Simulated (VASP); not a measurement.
Write the native input for VASP 6.6.1 that does the following.

* Task: single point
* Functional: PBE
* Potentials or basis: VASP PAW PBE potentials, release 64 (Ga_d, Ge_d, O)
* Cutoff: 600 eV
* k mesh: 3 × 3 × 2
* Occupations: gaussian, width 0.15 eV
* Spin: no spin polarisation
* Dipole correction: no
* Further INCAR settings: ALGO = Normal; EDIFF = 1e-06; NBANDS = 45

The structure of Ga2GeO5 lies in POSCAR:

```
Ga2GeO5
1.0
    5.0126375712      0.0000000032      0.0000000000
   -2.5063187884      4.3410714750      0.0000000000
    0.0000000000      0.0000000000      5.3700409380
Ga Ge O
2 1 5
Direct
    0.3333333333      0.6666666667      0.0000000000
    0.6666666667      0.3333333333      0.0000000000
    0.0000000000      0.0000000000      0.0000000000
    0.5137357886      0.0000000000      0.5000000000
    0.0000000000      0.5137357886      0.5000000000
    0.4862642114      0.4862642114      0.5000000000
    0.0000000000      0.0000000000      0.3038147356
    0.0000000000      0.0000000000      0.6961852644
```

The cell was generated, and may not be a known phase.

One way to write it, as run:

INCAR

```
  ALGO = Normal
  EDIFF = 1E-6
  ENCUT = 600
  GGA = PE
  GGA_COMPAT = F
  ISIF = 2
  ISMEAR = 0
  LASPH = T
  LCHARG = F
  LREAL = F
  LWAVE = F
  NBANDS = 45
  NELM = 120
  PREC = Accurate
  SIGMA = 0.15
```

KPOINTS

```
k-points
0
Gamma
  3 3 2
```

Potentials or basis: VASP PAW PBE potentials, release 64 (Ga_d, Ge_d, O).

The run is started by

```console
$ cat potpaw_PBE.64/Ga_d/POTCAR potpaw_PBE.64/Ge_d/POTCAR potpaw_PBE.64/O/POTCAR > POTCAR
$ mpirun -np 1 vasp_std > vasp.out
```

Results of the run:

```json
{"Pressure": "-0.3 GPa", "Largest force": "0.071 eV/Å", "Band gap on the k mesh": "zero (bands 35 and 36 overlap by 0.60 eV)"}
```

Caveat: the k points lie up to 0.59 Å⁻¹ apart, too coarse for converged energies and pressures of a metal.

It took 44 s on 1 thread of Intel Xeon 8481C, on a shared host, peak memory 0.26 GiB.
